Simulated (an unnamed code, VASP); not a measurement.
## B3Pd in VASP and in the unnamed code

```
B Pd
1.0
     3.33574    0.00000    0.00000
     0.00000    3.33574    0.00000
     0.00000    0.00000    3.18330
B Pd
3 1
Direct
  0.00000 0.50000 0.00000
  0.50000 0.00000 0.00000
  0.00000 0.00000 0.50000
  0.50000 0.50000 0.50000
```

Change from the starting cell: species swapped into the Fe3Pt type (P4/mmm, No. 123).

Alike in both runs: functional PBE; k mesh 6 × 6 × 6; occupations gaussian, width 0.2 eV; no spin polarisation.

The unnamed code relaxed the structure, and its values are those at the end. VASP's run is a single point on that final structure, the one shown.

```csv
,VASP,unnamed code
version,VASP 6.6.1,unnamed code
potentials or method,"VASP PAW PBE potentials, release 64 (B, Pd), cutoff 500 eV","scalar-relativistic, plane waves, PAW"
valence electrons in the cell,19,27
```

|  | VASP | unnamed code | unnamed code less VASP |
| --- | --- | --- | --- |
| gap on the k mesh at the Fermi level (eV) | none | none | - |
| pressure (GPa) | -0.1 | -0.1 | -0.07 |

A gap of «none» marks a metal or a gap that the smearing closes. The functional is the same, so the differences come from potentials, cutoffs and numerics. VASP's potentials hold 19 valence electrons a cell and the unnamed code's 27, so a difference there can come from the potentials and not from the codes.

Run times:

|  | VASP | unnamed code |
| --- | --- | --- |
| wall time | not given | 6.8 s |
| run on | 1 core | 1 thread |
| processor | Intel Xeon 6975P-C (Granite Rapids) | Arm Neoverse V2 |
| launch command | `mpirun -np 1 vasp_std > vasp.out` | `dft run input.yaml --threads 1 --pin off --max-ram 2560MiB --backend cpu --events-out ev --progress --plain --runs-dir out` |

Each run was timed once on a host shared with other jobs, which can slow it. The unnamed code's time covers its whole relaxation, of 4 steps. The unnamed code was a development build.
